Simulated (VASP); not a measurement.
Input of a VASP 6.6.1 run:

Contents of INCAR:

```
PREC = Accurate ; ENCUT = 500
EDIFF = 1E-6 ; ISMEAR = 0
SIGMA = 0.1 ; LREAL = F
LASPH = T ; NELM = 120
ALGO = Normal ; ISIF = 2
LWAVE = F ; LCHARG = F
GGA = PS ; NBANDS = 18
GGA_COMPAT = F
```

Contents of KPOINTS:

```
Automatic mesh
0
Gamma
  12 12 8
```

Contents of POSCAR:

```
TePtSe
1.0
    3.9906766050      0.0000000000      0.0000000000
   -1.9953383025      3.4560273182      0.0000000000
    0.0000000000      0.0000000000      5.0461728519
Te Pt Se
1 1 1
Direct
    0.0000000000      0.0000000000      0.2577564595
    0.3333333333      0.6666666667      0.9913925527
    0.6666666667      0.3333333333      0.7508499878
```

Potentials or basis: VASP PAW PBE potentials, release 64 (Te, Pt, Se).

The run is started by

```console
$ cat potpaw_PBE.64/Te/POTCAR potpaw_PBE.64/Pt/POTCAR potpaw_PBE.64/Se/POTCAR > POTCAR
$ mpirun -np 1 vasp_std > vasp.out
```

Task: Estimate the pressure.

Result: -3.9 GPa.

Task: What does it give for the largest force?

Result: 0.007 eV/Å.

Stress tensor (GPa, compression positive):
```
-4.78  0.00  0.00
 0.00 -4.78  0.00
 0.00  0.00 -2.26
```

Caveat: the cell differs from its parent crystal (equal strain along all axes, cell held: +2.0 %, then relaxed in part); the cell stands under tension; the PAW data sets were made with another functional, which shifts forces and pressure a little.

Cost: the PBEsol single point behind this (3 atoms in its input) took 3.8 min (wall time) on one MPI rank of Intel Xeon 8259CL. The host was shared with other jobs.
